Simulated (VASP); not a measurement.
# P (I-4m2) in VASP: a series of runs

The runs below take P through single point, with PBE.

Everything below comes from runs of VASP 6.6.1. Logs are shortened: lines on timing, memory, paths and dates and some standing lists are left out, and cuts for length are marked.

## Step 1: The cell of the first run

It takes space group I-4m2 (No. 119, tetragonal). The conventional cell has a = 3.456 Å, b = 3.456 Å, c = 8.553 Å, α = 90.00°, β = 90.00°, γ = 90.00°. P (site symmetry 2mm) has 3 P at 2.05 Å within 2.7 Å. P (site symmetry -4m2) has 4 P at 2.05 Å within 2.7 Å.

The cell was generated, and may not be a known phase.

## Step 2: Single point, PBE

Input file INCAR:

```
ALGO = Normal
EDIFF = 1E-6
ENCUT = 520
GGA = PE
ISIF = 2
ISMEAR = 0
LASPH = True
LCHARG = False
LREAL = False
LWAVE = False
NBANDS = 14
NELM = 100
PREC = Accurate
SIGMA = 0.1
```

Input file KPOINTS:

```
k-points
0
Gamma
  8 8 8
```

Input file POSCAR:

```
P
1.0
   -1.7280705800      1.7280705800      4.2764094100
    1.7280705800     -1.7280705800      4.2764094100
    1.7280705800      1.7280705800     -4.2764094100
P
3
Direct
    0.3798992300      0.3798992300      0.0000000000
    0.7500000000      0.2500000000      0.5000000000
    0.6201007700      0.6201007700      0.0000000000
```

Potentials or basis: VASP PAW PBE potentials, release 64 (P).

On the command line:

```bash
cat potpaw_PBE.64/P/POTCAR > POTCAR
mpirun -np 1 vasp_std > vasp.out
```

OUTCAR:

```text
EDIFF = 1E-6
   ENCUT = 520
   GGA = PE
   ISIF = 2
   ISMEAR = 0
   LASPH = True
   LREAL = False
   NELM = 100
   PREC = Accurate

 ion  position               nearest neighbor table
   1  0.380  0.380  0.000-   2 2.05   2 2.05   3 2.05
   2  0.750  0.250  0.500-   1 2.05   3 2.05   1 2.05   3 2.05
   3  0.620  0.620  0.000-   2 2.05   2 2.05   1 2.05

  LATTYP: Found a body centered tetragonal cell.
 ALAT       =     3.4561411600
 C/A-ratio  =     2.4746728863

  Lattice vectors:

 A1 = (  -1.7280705800,   1.7280705800,   4.2764094100)
 A2 = (   1.7280705800,  -1.7280705800,   4.2764094100)
 A3 = (   1.7280705800,   1.7280705800,  -4.2764094100)

Analysis of symmetry for initial positions (statically):
=====================================================================
 Subroutine PRICEL returns:
 Original cell was already a primitive cell.

 Routine SETGRP: Setting up the symmetry group for a
 body centered tetragonal supercell.

 Subroutine GETGRP returns: Found  8 space group operations
 (whereof  8 operations were pure point group operations)
 out of a pool of 16 trial point group operations.

The static configuration has the point symmetry D_2d.

Analysis of symmetry for dynamics (positions and initial velocities):
=====================================================================
 Subroutine PRICEL returns:
 Original cell was already a primitive cell.

 Routine SETGRP: Setting up the symmetry group for a
 body centered tetragonal supercell.

 Subroutine GETGRP returns: Found  8 space group operations
 (whereof  8 operations were pure point group operations)
 out of a pool of 16 trial point group operations.

The dynamic configuration has the point symmetry D_2d.

 Subroutine INISYM returns: Found  8 space group operations
 (whereof  8 operations are pure point group operations),
 and found     1 'primitive' translations

----------------------------------------------------------------------------------------

                                     Primitive cell

  volume of cell :      51.0813

  direct lattice vectors                    reciprocal lattice vectors
    -1.728070580  1.728070580  4.276409410     0.000000000  0.289340034  0.116920517
     1.728070580 -1.728070580  4.276409410     0.289340034  0.000000000  0.116920517
     1.728070580  1.728070580 -4.276409410     0.289340034  0.289340034  0.000000000

  length of vectors
     4.925457674  4.925457674  4.925457674     0.312070605  0.312070605  0.409188600

  position of ions in fractional coordinates (direct lattice)
     0.379899230  0.379899230  0.000000000
     0.750000000  0.250000000  0.500000000
     0.620100770  0.620100770  0.000000000

  ion indices of the primitive-cell ions
   primitive index   ion index
                 1           1
                 2           2
                 3           3

----------------------------------------------------------------------------------------

 KPOINTS: k-points

Automatic generation of k-mesh.
 Grid dimensions read from file:
 generate k-points for:    8    8    8

 Generating k-lattice:

  Cartesian coordinates                     Fractional coordinates (reciprocal lattice)
     0.000000000  0.036167504  0.014615065     0.125000000  0.000000000  0.000000000
     0.036167504  0.000000000  0.014615065     0.000000000  0.125000000  0.000000000
     0.036167504  0.036167504  0.000000000     0.000000000  0.000000000  0.125000000

  Length of vectors
     0.039008826  0.039008826  0.051148575

  Shift w.r.t. Gamma in fractional coordinates (k-lattice)
     0.000000000  0.000000000  0.000000000

 Subroutine IBZKPT returns following result:
 ===========================================

 Found     59 irreducible k-points:

 Following reciprocal coordinates:
            Coordinates               Weight
  0.000000  0.000000  0.000000      1.000000
  0.125000  0.000000 -0.000000      8.000000
  0.250000  0.000000 -0.000000      8.000000
  0.375000  0.000000 -0.000000      8.000000
  0.500000  0.000000 -0.000000      4.000000
  0.125000  0.125000 -0.000000      8.000000
[... 16 lines left out ...]
  0.250000  0.125000  0.125000     16.000000
  0.375000  0.125000  0.125000      8.000000
 [... further k-points ...]
   k-points           NKPTS =     59   k-points in BZ     NKDIM =     59   number of bands    NBANDS=     14
   number of dos      NEDOS =    301   number of ions     NIONS =      3
   total plane-waves  NPLWV =  64000
   dimension x,y,z NGX =    40 NGY =   40 NGZ =   40
   dimension x,y,z NGXF=    80 NGYF=   80 NGZF=   80
   ions per type =               3
   NGX,Y,Z   is equivalent  to a cutoff of  13.50, 13.50, 13.50 a.u.
   NGXF,Y,Z  is equivalent  to a cutoff of  27.00, 27.00, 27.00 a.u.
 SYSTEM =  unknown system
   PREC   = accura    normal or accurate (medium, high low for compatibility)
   ISTART =      0    job   : 0-new  1-cont  2-samecut
   ICHARG =      2    charge: 1-file 2-atom 10-const
   ISPIN  =      1    spin polarized calculation?
   LNONCOLLINEAR =      F non collinear calculations
   LSORBIT =      F    spin-orbit coupling
   LASPH  =      T    aspherical Exc in radial PAW
   ENCUT  =  520.0 eV  38.22 Ry    6.18 a.u.   9.16  9.16  9.16*2*pi/ulx,y,z
   NELM   =    100;   NELMIN=  2; NELMDL= -5     # of ELM steps
   EDIFF  = 0.1E-05   stopping-criterion for ELM
   LREAL  =      F    real-space projection
   EDIFFG = 0.1E-04   stopping-criterion for IOM
   NSW    =      0    number of steps for IOM
   IBRION =     -1    ionic relax: 0-MD 1-quasi-New 2-CG
   NFREE  =      0    steps in history (QN), initial steepest desc. (CG)
   ISIF   =      2    stress and relaxation
   ISYM   =      2    0-nonsym 1-usesym 2-fastsym
   POTIM  = 0.5000    time-step for ionic-motion
   TEBEG  =    0.0;   TEEND  =   0.0 temperature during run
   PSTRESS=    0.0 pullay stress
   NELECT =      15.0000    total number of electrons
   NUPDOWN=      -1.0000    fix difference up-down
   EMIN   =  10.00;   EMAX   =-10.00  energy-range for DOS
   EFERMI =   0.00;   METHOD = LEGACY
   ISMEAR =     0;   SIGMA  =   0.10  broadening in eV -4-tet -1-fermi 0-gaus
   EFERMI_NEDOS =   21; number of points for ismear=-14 and -15
   IALGO  =     38    algorithm
   IMIX   =      4    mixing-type and parameters
     AMIX     =   0.40;   BMIX     =  1.00
     AMIX_MAG =   1.60;   BMIX_MAG =  1.00
  volume/ion in A,a.u.               =      17.03       114.90
  Fermi-wavevector in a.u.,A,eV,Ry     =   1.088139  2.056285 16.109940  1.184047
  Thomas-Fermi vector in A             =   2.224314
   LORBIT       =      0    0 simple, 1 ext, 2 COOP (PROOUT), +10 PAW based schemes
   GGA     = PE    functional components
   LHFCALC =     F    Hartree Fock is set to
   AEXX    =    0.0000 exact exchange contribution
   IVDW    =     0    specifies the selected vdW correction
   LEPSILON=     F    determine dielectric tensor
   LRPA    =     F    only Hartree local field effects (RPA)
 non-spin polarized calculation
 Gauss-broadening in eV      SIGMA  =   0.10
  energy-cutoff  :      520.00
  volume of cell :       51.08
 maximum number of plane-waves:      1396
 NGX is ok and might be reduce to    40

 number of electron      15.0000000 magnetization

 Free energy of the ion-electron system (eV)
  ---------------------------------------------------
  ext. energy  EPLUGINS =         0.00000000
  ---------------------------------------------------
  free energy    TOTEN  =       -13.47511656 eV

  energy without entropy =      -13.47102111  energy(sigma->0) =      -13.47306883

 E-fermi :   7.8176     XC(G=0): -10.1491

 val. band max:        7.7711945709   @ k =   0.5000   0.5000   0.3750
 cond. band min:       7.8426023163   @ k =  -0.2500  -0.3750   0.1250
 fundamental gap:      0.0714077455
 Fermi energy:         7.8176072574

 k-point     1 :       0.0000    0.0000    0.0000
  band No.  band energies     occupation
      1      -9.5409      2.00000
      2      -2.7622      2.00000
      3      -2.0584      2.00000
      4       1.7688      2.00000
      5       1.7688      2.00000
      6       5.9494      2.00000
      7       5.9494      2.00000
      8       6.3148      2.00000
      9       7.4330      2.00000
     10      10.5424      0.00000
     11      11.8101      0.00000
     12      15.1661      0.00000
     13      15.1661      0.00000
     14      15.2593      0.00000

 k-point     2 :       0.1250    0.0000   -0.0000
  band No.  band energies     occupation
      1      -9.3788      2.00000
      2      -3.2366      2.00000
      3      -1.6468      2.00000
      4       1.1147      2.00000
      5       1.8164      2.00000
      6       5.2923      2.00000
      7       6.0916      2.00000
      8       6.7265      2.00000
      9       8.2907      0.00000
     10      10.8812      0.00000
     11      12.5059      0.00000
     12      13.4689      0.00000
     13      14.4022      0.00000
     14      16.0366      0.00000

 k-point     3 :       0.2500    0.0000   -0.0000
  band No.  band energies     occupation
      1      -8.9163      2.00000
      2      -3.9848      2.00000
      3      -1.5542      2.00000
      4       0.5363      2.00000
      5       1.9402      2.00000
      6       4.4366      2.00000
      7       6.4573      2.00000
      8       7.0564      2.00000
      9      10.2505      0.00000
     10      10.9708      0.00000
     11      11.9754      0.00000
     12      12.5713      0.00000
     13      14.7166      0.00000
     14      15.4057      0.00000
[... 324 lines left out ...]
 k-point    23 :       0.2500    0.1250    0.1250
  band No.  band energies     occupation
      1      -7.6832      2.00000
      2      -4.6501      2.00000
      3      -2.3245      2.00000
      4       0.2887      2.00000
      5       0.7510      2.00000
      6       4.2136      2.00000
      7       5.2050      2.00000
      8       8.5385      0.00000
      9       9.5279      0.00000
     10      11.0613      0.00000
     11      12.3912      0.00000
     12      13.6098      0.00000
     13      14.0990      0.00000
     14      14.5700      0.00000

 k-point    24 :       0.3750    0.1250    0.1250
  band No.  band energies     occupation
      1      -7.2349      2.00000
      2      -5.1594      2.00000
      3      -2.4489      2.00000
      4       0.3761      2.00000
      5       0.6922      2.00000
      6       4.2707      2.00000
      7       5.3149      2.00000
      8       7.8430      0.71910
      9       9.9436      0.00000
     10      11.1164      0.00000
     11      11.3530      0.00000
     12      13.4835      0.00000
     13      14.1496      0.00000
     14      16.7276      0.00000

 [... further k-points ...]

------------------------ aborting loop because EDIFF is reached ----------------------------------------

  FORCE on cell =-STRESS in cart. coord.  units (eV):
  Direction    XX          YY          ZZ          XY          YZ          ZX
  --------------------------------------------------------------------------------------
  -------------------------------------------------------------------------------------
  Total        8.1312484      8.1312484      6.2837713      0.0000000      0.0000000      0.0000000
  in kB      255.0384095    255.0384095    197.0918795      0.0000000      0.0000000      0.0000000
  external PRESSURE =     235.7228995 kB  Pullay stress =       0.0000000 kB

 VOLUME and BASIS-vectors are now :
 -----------------------------------------------------------------------------
  energy-cutoff  :      520.00
  volume of cell :       51.08
      direct lattice vectors                 reciprocal lattice vectors
    -1.728070580  1.728070580  4.276409410     0.000000000  0.289340034  0.116920517
     1.728070580 -1.728070580  4.276409410     0.289340034  0.000000000  0.116920517
     1.728070580  1.728070580 -4.276409410     0.289340034  0.289340034  0.000000000

 POSITION                                       TOTAL-FORCE (eV/Angst)
 -----------------------------------------------------------------------------------
      0.00000      0.00000      3.24921        -0.000000      0.000000      1.242912
     -0.00000      1.72807      2.13820         0.000000     -0.000000      0.000000
      0.00000      0.00000      5.30361        -0.000000      0.000000     -1.242912
 -----------------------------------------------------------------------------------
    total drift:                               -0.000000      0.000000     -0.000000

  FREE ENERGIE OF THE ION-ELECTRON SYSTEM (eV)
  ---------------------------------------------------
  free  energy   TOTEN  =       -13.4751165592 eV

  energy  without entropy=      -13.4710211096  energy(sigma->0) =      -13.47306883
```

It took 2 min on 1 thread of AMD EPYC 9755, shared host; peak memory 0.19 GiB.

Results:

- Free energy: -13.4751 eV
- Pressure: 23.6 GPa
- Largest force: 1.243 eV/Å
- Band gap on the k mesh: zero (an odd number of electrons rules out a gap without spin polarisation)

Forces on the atoms (eV/Å):
```
P    0.000  0.000  1.243
P    0.000  0.000  0.000
P    0.000  0.000 -1.243
```

Caveat: the stress differs along the axes, from 20 to 26 GPa; an odd number of electrons without spin polarisation forces a metal; a magnetic or distorted state may lie lower.

## Step 3: Single point, PBE

This run uses another cell than the first one, of 22.52 Å³/atom.

Input file INCAR:

```
PREC     = Accurate       # precision mode
ENCUT    = 520            # plane-wave cutoff, eV
EDIFF    = 1E-6           # SCF threshold, eV
ISMEAR   = 0              # smearing method
SIGMA    = 0.1            # smearing width, eV
LREAL    = False          # projectors in reciprocal space
LASPH    = True           # aspherical terms in the spheres
NELM     = 80             # most SCF steps
ALGO     = Fast           # electronic algorithm
ISIF     = 2              # what is computed and relaxed
LWAVE    = False          # write WAVECAR
LCHARG   = False          # write CHGCAR
GGA      = PE             # functional
NBANDS   = 14             # bands
```

Input file KPOINTS:

```
regular mesh
0
Gamma
  8 8 8
```

Input file POSCAR:

```
P
1.0
   -2.0143507669      2.0143507669      4.1634088197
    2.0143507669     -2.0143507669      4.1634088197
    2.0143507669      2.0143507669     -4.1634088197
P
3
Direct
    0.3750104478      0.3750104478      0.0000000000
    0.7500000000      0.2500000000      0.5000000000
    0.6249895522      0.6249895522      0.0000000000
```

Potentials or basis: VASP PAW PBE potentials, release 64 (P).

On the command line:

```bash
cat potpaw_PBE.64/P/POTCAR > POTCAR
mpirun -np 1 vasp_std > vasp.out
```

It took 2.5 min on 1 thread of AMD EPYC 9755, shared host; peak memory 0.2 GiB.

Results (log left out):

- Free energy: -14.5314 eV
- Pressure: -0.2 GPa
- Largest force: 0.017 eV/Å
- Band gap on the k mesh: zero (an odd number of electrons rules out a gap without spin polarisation)

Forces on the atoms (eV/Å):
```
P    0.000  0.000  0.017
P    0.000  0.000  0.000
P    0.000  0.000 -0.017
```

Stress tensor (GPa, compression positive):
```
-0.18  0.00  0.00
 0.00 -0.18  0.00
 0.00  0.00 -0.27
```

Levels at points of the mesh, in eV from the Fermi level:
```tsv
k point	band 3	band 4	band 5	band 6	band 7	band 8	band 9	band 10	band 11	band 12
(0.00, 0.00, 0.00)	-8.18	-4.79	-4.79	-1.17	-1.17	-0.88	-0.88	4.05	4.67	6.30
(0.50, 0.00, 0.00)	-7.87	-4.85	-4.74	-1.45	-0.79	-0.46	2.28	3.64	4.49	6.32
(0.50, 0.50, 0.00)	-9.38	-5.34	-4.97	-2.98	0.06	0.99	2.90	3.06	5.70	6.59
(0.50, 0.50, 0.50)	-5.28	-5.28	-2.97	-2.85	-1.15	1.06	1.06	3.54	3.54	3.64
```

Caveat: an odd number of electrons without spin polarisation forces a metal; a magnetic or distorted state may lie lower.

## Step 4: Single point, PBE

This run uses another cell than the first one, of 22.39 Å³/atom.

Input file INCAR:

```
SYSTEM = P
ALGO     = Fast           ! electronic algorithm
EDIFF    = 1E-6           ! SCF threshold, eV
ENCUT    = 520            ! plane-wave cutoff, eV
GGA      = PE             ! functional
ISIF     = 2              ! what is computed and relaxed
ISMEAR   = 0              ! smearing method
LASPH    = .True.         ! aspherical terms in the spheres
LCHARG   = .False.        ! write CHGCAR
LREAL    = .False.        ! projectors in reciprocal space
LWAVE    = .False.        ! write WAVECAR
NBANDS   = 14             ! bands
NELM     = 100            ! most SCF steps
PREC     = Accurate       ! precision mode
SIGMA    = 0.1            ! smearing width, eV
```

Input file KPOINTS:

```
k-points
0
Gamma
  16 16 16
  0 0 0
```

Input file POSCAR:

```
P
1.0
   -1.9898685234      1.9898685234      4.2414656414
    1.9898685234     -1.9898685234      4.2414656414
    1.9898685234      1.9898685234     -4.2414656414
P
3
Direct
    0.3776748186      0.3776748186      0.0000000000
    0.7500000000      0.2500000000      0.5000000000
    0.6223251814      0.6223251814      0.0000000000
```

On the command line:

```bash
cat potpaw_PBE.64/P/POTCAR > POTCAR
mpirun -np 1 vasp_std > vasp.out
```

Run time: 14 min. Hardware: 1 thread of AMD EPYC 9755, shared host; peak memory 0.37 GiB.

Results (log left out):

| Item | Value |
| --- | --- |
| Free energy | -14.5299 eV |
| Pressure | -0.3 GPa |
| Largest force | 0.035 eV/Å |
| Band gap on the k mesh | zero (an odd number of electrons rules out a gap without spin polarisation) |

Forces in eV/Å, atoms in the order of the input:
```
P    0.000  0.000  0.035
P    0.000  0.000  0.000
P    0.000  0.000 -0.035
```

Stress tensor (GPa, compression positive):
```
-0.20  0.00  0.00
 0.00 -0.20  0.00
 0.00  0.00 -0.40
```

Levels at points of the mesh, in eV from the Fermi level:
```tsv
k point	band 5	band 6	band 7	band 8	band 9	band 10
(0.00, 0.00, 0.00)	-4.90	-1.34	-1.34	-0.97	-0.94	3.82
(0.50, 0.00, 0.00)	-4.82	-1.56	-1.07	-0.56	1.96	3.40
(0.50, 0.50, 0.00)	-5.27	-3.15	-0.27	0.64	2.52	2.70
(0.50, 0.50, 0.50)	-3.16	-3.04	-1.27	0.89	0.89	3.22
```

Caveat: an odd number of electrons without spin polarisation forces a metal; a magnetic or distorted state may lie lower.

## Step 5: Overview

```tsv
cell	k mesh	gap on the mesh (eV)	pressure (GPa)	largest force (eV/Å)
a = 4.925 Å, angles 138.9, 138.9, 59.5°, 3 atoms, atomic positions A	8 × 8 × 8	none	23.6	1.24
a = 5.045 Å, angles 132.9, 132.9, 68.8°, 3 atoms, atomic positions B	8 × 8 × 8	none	-0.2	0.02
a = 5.090 Å, angles 134.0, 134.0, 67.1°, 3 atoms, atomic positions C	16 × 16 × 16	none	-0.3	0.04
```

Alike in all rows: task single point; level PBE; potentials or basis VASP PAW PBE potentials, release 64 (P); no spin polarisation; cutoff (eV) 520; smearing gaussian 0.1 eV.

Caveats: an odd number of electrons without spin polarisation forces a metal; a magnetic or distorted state may lie lower; the stress differs along the axes, from 20 to 26 GPa (at least some runs).

Total energies depend on the potentials used, so only differences within one code and one set of settings carry meaning.

The gap in the log of VASP goes by the Fermi energy; the results here count the filled bands.